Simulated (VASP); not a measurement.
# Bi (Fm-3m) in VASP: single point with PBE

Aim: the single point of Bi with PBE.

All numbers are computed with VASP 6.6.1; they aren't measurements. Logs are shortened: lines on timing, memory, paths and dates and some standing lists are left out, and cuts for length are marked.

### 1 The cell of the first run

The structure is cubic, space group Fm-3m (No. 225). The conventional cell has a = 5.084 Å, b = 5.084 Å, c = 5.084 Å, α = 90.00°, β = 90.00°, γ = 90.00°. Bi (site symmetry m-3m) has 12 Bi at 3.60 Å within 4.7 Å.

This isn't the form of Bi at room conditions, which is rhombohedral.

### 2 Single point, PBE, non-collinear spin, zero start, spin-orbit coupling

INCAR

```
PREC = Accurate
ENCUT = 520
EDIFF = 1E-6
ISMEAR = -1
SIGMA = 0.05
LREAL = False
LASPH = True
NELM = 150
ALGO = Normal
ISIF = 2
LWAVE = False
LCHARG = False
MAGMOM = 0 0 0
LORBIT = 11
LSORBIT = True
GGA_COMPAT = False
LORBMOM = True
GGA = PE
NBANDS = 26
```

KPOINTS

```
regular mesh
0
Gamma
  14 14 14
```

POSCAR

```
Bi
1.0
    0.0000000000      2.5421915405      2.5421915405
    2.5421915405      0.0000000000      2.5421915405
    2.5421915405      2.5421915405      0.0000000000
Bi
1
Direct
    0.0000000000      0.0000000000      0.0000000000
```

Potentials or basis: VASP PAW PBE potentials, release 64 (Bi_d).

Started as:

```sh
> cat potpaw_PBE.64/Bi_d/POTCAR > POTCAR
> mpirun -np 1 vasp_ncl > vasp.out
```

OUTCAR:

```text
PREC = Accurate
   ENCUT = 520
   EDIFF = 1E-6
   ISMEAR = -1
   LREAL = False
   LASPH = True
   NELM = 150
   ISIF = 2
   LORBIT = 11
   LSORBIT = True
   GGA = PE

 ion  position               nearest neighbor table
   1  0.000  0.000  0.000-

  LATTYP: Found a face centered cubic cell.
 ALAT       =     5.0843830810

  Lattice vectors:

 A1 = (   0.0000000000,   2.5421915405,   2.5421915405)
 A2 = (   2.5421915405,   0.0000000000,   2.5421915405)
 A3 = (   2.5421915405,   2.5421915405,   0.0000000000)

Analysis of symmetry for initial positions (statically):
=====================================================================
 Subroutine PRICEL returns:
 Original cell was already a primitive cell.

 Routine SETGRP: Setting up the symmetry group for a
 face centered cubic supercell.

 Subroutine GETGRP returns: Found 48 space group operations
 (whereof 48 operations were pure point group operations)
 out of a pool of 48 trial point group operations.

The static configuration has the point symmetry O_h .

Analysis of symmetry for dynamics (positions and initial velocities):
=====================================================================
 Subroutine PRICEL returns:
 Original cell was already a primitive cell.

 Routine SETGRP: Setting up the symmetry group for a
 face centered cubic supercell.

 Subroutine GETGRP returns: Found 48 space group operations
 (whereof 48 operations were pure point group operations)
 out of a pool of 48 trial point group operations.

The dynamic configuration has the point symmetry O_h .

Analysis of structural, dynamic, and magnetic symmetry:
=====================================================================
 Subroutine PRICEL returns:
 Original cell was already a primitive cell.

 Routine SETGRP: Setting up the symmetry group for a
 face centered cubic supercell.

 Subroutine GETGRP returns: Found 48 space group operations
 (whereof 48 operations were pure point group operations)
 out of a pool of 48 trial point group operations.

The overall configuration has the point symmetry O_h .

 Subroutine INISYM returns: Found 48 space group operations
 (whereof 48 operations are pure point group operations),
 and found     1 'primitive' translations

----------------------------------------------------------------------------------------

                                     Primitive cell

  volume of cell :      32.8590

  direct lattice vectors                    reciprocal lattice vectors
     0.000000000  2.542191541  2.542191541    -0.196680695  0.196680695  0.196680695
     2.542191541  0.000000000  2.542191541     0.196680695 -0.196680695  0.196680695
     2.542191541  2.542191541  0.000000000     0.196680695  0.196680695 -0.196680695

  length of vectors
     3.595201755  3.595201755  3.595201755     0.340660957  0.340660957  0.340660957

  position of ions in fractional coordinates (direct lattice)
     0.000000000  0.000000000  0.000000000

  ion indices of the primitive-cell ions
   primitive index   ion index
                 1           1

----------------------------------------------------------------------------------------

 KPOINTS: regular mesh

Automatic generation of k-mesh.
 Grid dimensions read from file:
 generate k-points for:   14   14   14

 Generating k-lattice:

  Cartesian coordinates                     Fractional coordinates (reciprocal lattice)
    -0.014048621  0.014048621  0.014048621     0.071428571  0.000000000  0.000000000
     0.014048621 -0.014048621  0.014048621     0.000000000  0.071428571  0.000000000
     0.014048621  0.014048621 -0.014048621     0.000000000  0.000000000  0.071428571

  Length of vectors
     0.024332926  0.024332926  0.024332926

  Shift w.r.t. Gamma in fractional coordinates (k-lattice)
     0.000000000  0.000000000  0.000000000

 Subroutine IBZKPT returns following result:
 ===========================================

 Found    104 irreducible k-points:

 Following reciprocal coordinates:
            Coordinates               Weight
  0.000000  0.000000  0.000000      1.000000
  0.071429  0.000000  0.000000      8.000000
  0.142857  0.000000  0.000000      8.000000
  0.214286  0.000000  0.000000      8.000000
  0.285714  0.000000  0.000000      8.000000
  0.357143  0.000000  0.000000      8.000000
[... 16 lines left out ...]
  0.214286  0.142857  0.000000     24.000000
  0.285714  0.142857  0.000000     24.000000
 [... further k-points ...]
   k-points           NKPTS =    104   k-points in BZ     NKDIM =    104   number of bands    NBANDS=     26
   number of dos      NEDOS =    301   number of ions     NIONS =      1
   total plane-waves  NPLWV =  21952
   dimension x,y,z NGX =    28 NGY =   28 NGZ =   28
   dimension x,y,z NGXF=    56 NGYF=   56 NGZF=   56
   ions per type =               1
   NGX,Y,Z   is equivalent  to a cutoff of  12.95, 12.95, 12.95 a.u.
   NGXF,Y,Z  is equivalent  to a cutoff of  25.89, 25.89, 25.89 a.u.
 SYSTEM =  unknown system
   PREC   = accura    normal or accurate (medium, high low for compatibility)
   ISTART =      0    job   : 0-new  1-cont  2-samecut
   ICHARG =      2    charge: 1-file 2-atom 10-const
   ISPIN  =      1    spin polarized calculation?
   LNONCOLLINEAR =      T non collinear calculations
   LSORBIT =      T    spin-orbit coupling
   LASPH  =      T    aspherical Exc in radial PAW
   ENCUT  =  520.0 eV  38.22 Ry    6.18 a.u.   6.68  6.68  6.68*2*pi/ulx,y,z
   NELM   =    150;   NELMIN=  2; NELMDL= -5     # of ELM steps
   EDIFF  = 0.1E-05   stopping-criterion for ELM
   LREAL  =      F    real-space projection
   EDIFFG = 0.1E-04   stopping-criterion for IOM
   NSW    =      0    number of steps for IOM
   IBRION =     -1    ionic relax: 0-MD 1-quasi-New 2-CG
   NFREE  =      0    steps in history (QN), initial steepest desc. (CG)
   ISIF   =      2    stress and relaxation
   ISYM   =      2    0-nonsym 1-usesym 2-fastsym
   POTIM  = 0.5000    time-step for ionic-motion
   TEBEG  =    0.0;   TEEND  =   0.0 temperature during run
   PSTRESS=    0.0 pullay stress
   NELECT =      15.0000    total number of electrons
   NUPDOWN=      -1.0000    fix difference up-down
   EMIN   =  10.00;   EMAX   =-10.00  energy-range for DOS
   EFERMI =   0.00;   METHOD = LEGACY
   ISMEAR =    -1;   SIGMA  =   0.05  broadening in eV -4-tet -1-fermi 0-gaus
   EFERMI_NEDOS =   21; number of points for ismear=-14 and -15
   IALGO  =     38    algorithm
   IMIX   =      4    mixing-type and parameters
     AMIX     =   0.40;   BMIX     =  1.00
     AMIX_MAG =   1.60;   BMIX_MAG =  1.00
  volume/ion in A,a.u.               =      32.86       221.74
  Fermi-wavevector in a.u.,A,eV,Ry     =   1.260531  2.382059 21.618831  1.588939
  Thomas-Fermi vector in A             =   2.394036
   LORBIT       =     11    0 simple, 1 ext, 2 COOP (PROOUT), +10 PAW based schemes
   GGA     = PE    functional components
   LHFCALC =     F    Hartree Fock is set to
   AEXX    =    0.0000 exact exchange contribution
   IVDW    =     0    specifies the selected vdW correction
   LEPSILON=     F    determine dielectric tensor
   LRPA    =     F    only Hartree local field effects (RPA)
  energy-cutoff  :      520.00
  volume of cell :       32.86
 maximum number of plane-waves:      1810
   NGX = 13   NGY = 13   NGZ = 13

 number of electron      14.9999994 magnetization       0.0000000     -0.0000000     -0.0000000

 number of electron      14.9999994 magnetization      -0.0000000      0.0000000      0.0000000

 number of electron      14.9999994 magnetization       0.0000000      0.0000000      0.0000000

 number of electron      14.9999994 magnetization      -0.0000000     -0.0000000     -0.0000000

 Free energy of the ion-electron system (eV)
  ---------------------------------------------------
  ext. energy  EPLUGINS =         0.00000000
  ---------------------------------------------------
  free energy    TOTEN  =        -4.55664496 eV

  energy without entropy =       -4.54987954  energy(sigma->0) =       -4.55326225

 E-fermi :   7.2577     XC(G=0):  -9.9998

 val. band max:        7.2449752136   @ k =   0.2143   0.2143   0.0000
 cond. band min:       7.2736779428   @ k =  -0.4286   0.2143   0.0714
 fundamental gap:      0.0287027292
 Fermi energy:         7.2576911342

 k-point     1 :       0.0000    0.0000    0.0000
  band No.  band energies     occupation
      1     -17.2703      1.00000
      2     -17.2703      1.00000
      3     -17.2703      1.00000
      4     -17.2703      1.00000
      5     -14.3362      1.00000
      6     -14.3362      1.00000
[... 18 lines left out ...]
     25      17.8233      0.00000
     26      17.8265      0.00000

 k-point     2 :       0.0714    0.0000    0.0000
  band No.  band energies     occupation
      1     -17.2698      1.00000
      2     -17.2698      1.00000
      3     -17.2682      1.00000
      4     -17.2682      1.00000
      5     -14.3334      1.00000
      6     -14.3334      1.00000
[... 18 lines left out ...]
     25      18.1435      0.00000
     26      18.1435      0.00000

 k-point     3 :       0.1429    0.0000    0.0000
  band No.  band energies     occupation
      1     -17.2687      1.00000
      2     -17.2687      1.00000
      3     -17.2624      1.00000
      4     -17.2624      1.00000
      5     -14.3259      1.00000
      6     -14.3259      1.00000
[... 572 lines left out ...]
 k-point    23 :       0.2143    0.1429    0.0000
  band No.  band energies     occupation
      1     -17.2648      1.00000
      2     -17.2648      1.00000
      3     -17.2560      1.00000
      4     -17.2560      1.00000
      5     -14.3214      1.00000
      6     -14.3214      1.00000
[... 18 lines left out ...]
     25      20.2733      0.00000
     26      20.2751      0.00000

 k-point    24 :       0.2857    0.1429    0.0000
  band No.  band energies     occupation
      1     -17.2628      1.00000
      2     -17.2628      1.00000
      3     -17.2485      1.00000
      4     -17.2485      1.00000
      5     -14.3170      1.00000
      6     -14.3170      1.00000
[... 18 lines left out ...]
     25      19.9149      0.00000
     26      19.9154      0.00000

 [... further k-points ...]

------------------------ aborting loop because EDIFF is reached ----------------------------------------

  FORCE on cell =-STRESS in cart. coord.  units (eV):
  Direction    XX          YY          ZZ          XY          YZ          ZX
  --------------------------------------------------------------------------------------
  -------------------------------------------------------------------------------------
  Total       -0.0618846     -0.0618846     -0.0618846      0.0000000      0.0000000      0.0000000
  in kB       -3.0174402     -3.0174402     -3.0174402      0.0000000      0.0000000      0.0000000
  external PRESSURE =      -3.0174402 kB  Pullay stress =       0.0000000 kB

 VOLUME and BASIS-vectors are now :
 -----------------------------------------------------------------------------
  energy-cutoff  :      520.00
  volume of cell :       32.86
      direct lattice vectors                 reciprocal lattice vectors
     0.000000000  2.542191541  2.542191541    -0.196680695  0.196680695  0.196680695
     2.542191541  0.000000000  2.542191541     0.196680695 -0.196680695  0.196680695
     2.542191541  2.542191541  0.000000000     0.196680695  0.196680695 -0.196680695

 POSITION                                       TOTAL-FORCE (eV/Angst)
 -----------------------------------------------------------------------------------
      0.00000      0.00000      0.00000         0.000000      0.000000      0.000000
 -----------------------------------------------------------------------------------
    total drift:                               -0.000000     -0.000000     -0.000000

  FREE ENERGIE OF THE ION-ELECTRON SYSTEM (eV)
  ---------------------------------------------------
  free  energy   TOTEN  =        -4.5566449587 eV

  energy  without entropy=       -4.5498795372  energy(sigma->0) =       -4.55326225

 orbital moment (x)

 # of ion     p       d       tot
 ----------------------------------------
  1         0.000   0.000   0.000
 ----------------------------------------
            0.000   0.000   0.000

 orbital moment (y)

 # of ion     p       d       tot
 ----------------------------------------
  1         0.000  -0.000  -0.000
 ----------------------------------------
            0.000  -0.000  -0.000

 orbital moment (z)

 # of ion     p       d       tot
 ----------------------------------------
  1         0.000   0.000   0.000
 ----------------------------------------
            0.000   0.000   0.000

 Spin-Orbit-Coupling matrix elements

 Ion:    1  E_soc:     -1.7886452
 l=   1
     0.0000000    -0.2320285    -0.2320285
    -0.2320285     0.0000000    -0.2320285
    -0.2320285    -0.2320285     0.0000000
 l=   2
     0.0000000    -0.0133443     0.0000000    -0.0133443    -0.0527347
    -0.0133443     0.0000000    -0.0395510    -0.0133443    -0.0131837
     0.0000000    -0.0395510     0.0000000    -0.0395510     0.0000000
    -0.0133443    -0.0133443    -0.0395510     0.0000000    -0.0131837
    -0.0527347    -0.0131837     0.0000000    -0.0131837     0.0000000
 l=   3
     0.0000000     0.0000000     0.0000000     0.0000000     0.0000000     0.0000000     0.0000000
     0.0000000     0.0000000     0.0000000     0.0000000     0.0000000     0.0000000     0.0000000
     0.0000000     0.0000000     0.0000000     0.0000000     0.0000000     0.0000000     0.0000000
     0.0000000     0.0000000     0.0000000     0.0000000     0.0000000     0.0000000     0.0000000
     0.0000000     0.0000000     0.0000000     0.0000000     0.0000000     0.0000000     0.0000000
     0.0000000     0.0000000     0.0000000     0.0000000     0.0000000     0.0000000     0.0000000
     0.0000000     0.0000000     0.0000000     0.0000000     0.0000000     0.0000000     0.0000000

 total charge

# of ion       s       p       d       tot
------------------------------------------
    1        1.552   1.247   9.916  12.715

 magnetization (x)

# of ion       s       p       d       tot
------------------------------------------
    1       -0.000   0.000  -0.000  -0.000

 magnetization (y)

# of ion       s       p       d       tot
------------------------------------------
    1        0.000   0.000   0.000   0.000

 magnetization (z)

# of ion       s       p       d       tot
------------------------------------------
    1       -0.000   0.000   0.000  -0.000
```

Wall time 2.3 min (1 thread of Intel Xeon Platinum 8259CL at 2.50GHz (Skylake/Cascade Lake), shared host); peak memory 0.32 GiB.

Results:

```
Free energy                                           : -4.5566 eV
Pressure                                              : -0.3 GPa
Net moment                                            : 0.00 μB per cell
Valence electrons inside the program's atomic spheres : Bi 12.71
```

Moments on the atoms (μB; x, y, z):
```
Bi  0.00 0.00 0.00
```
